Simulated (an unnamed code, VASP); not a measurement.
## Y: VASP beside the unnamed code

Contents of INCAR:

```
SYSTEM = Y
PREC = Accurate
ENCUT = 520
EDIFF = 1E-7
ISMEAR = -1
SIGMA = 0.1
LREAL = .False.
LASPH = .True.
NELM = 60
ALGO = Normal
ISIF = 2
LWAVE = .False.
LCHARG = .False.
GGA = CA
NBANDS = 18
```

Contents of KPOINTS:

```
regular mesh
0
Gamma
  11 11 6
  0 0 0
```

File POSCAR:

```
Y
1.0
    3.5392700426      0.0000000000      0.0000000000
   -1.7696350213      3.0650977678      0.0000000000
    0.0000000000      0.0000000000      5.5248319794
Y
2
Direct
    0.3333333333      0.6666666667      0.2500000000
    0.6666666667      0.3333333333      0.7500000000
```

Input for the unnamed code:

```yaml
crystal:
  lattice:
    - [3.5392700426, 0.0, 0.0]
    - [-1.7696350213, 3.0650977678, 0.0]
    - [0.0, 0.0, 5.5248319794]
  atoms:
    - { symbol: "Y", position: [0.3333333333, 0.6666666667, 0.25] }
    - { symbol: "Y", position: [0.6666666667, 0.3333333333, 0.75] }
hamiltonian:
  xc: lda
  pseudopotentials:
    kind: paw
    paw:
      "Y": "pseudopotentials/Y.paw"
basis:
  ecutwfc: 420
  fft_grid_basis: typed
kpoints:
  mp_grid: { grid: [11, 11, 6], shift: [0, 0, 0] }
magnetization:
  spin_polarized: false
scf:
  occupations: { method: fermi_dirac, width: 0.1 }
  lower_state_search: "off"
output:
  stress: true
```

Alike in both runs: task single point; functional LDA; k mesh 11 × 11 × 6; occupations fermi-dirac, width 0.1 eV; no spin polarisation.

|  | VASP | unnamed code |
| --- | --- | --- |
| version | VASP 6.6.1 | unnamed code |
| potentials or method | VASP PAW LDA potentials, release 64 (Y_sv) | plane waves (420 eV) with PAW, scalar-relativistic |
| plane-wave cutoff (eV) | 520 | 420 |
| valence electrons in the cell | 22 | 22 |

|  | VASP | unnamed code | unnamed code less VASP |
| --- | --- | --- | --- |
| pressure (GPa) | -0.1 | 0.0 | +0.14 |

The unnamed code warns that its potentials were made for another functional, while VASP's fit it. LDA's correlation is that of Perdew and Zunger in VASP and of Perdew and Wang (1992) in the unnamed code.

How long it took:

- unnamed code: 1.4 s of wall time on 2 threads of an Intel Xeon Platinum 8259CL (Skylake/Cascade Lake), started by `dft run input.yaml --threads 2 --pin off --max-ram 5120MiB --backend cpu --events-out ev --progress --plain --runs-dir out`.

Each time is that of a single run on a shared host, so it is rough. A time includes anything else that the run computed. The unnamed code was a development build.
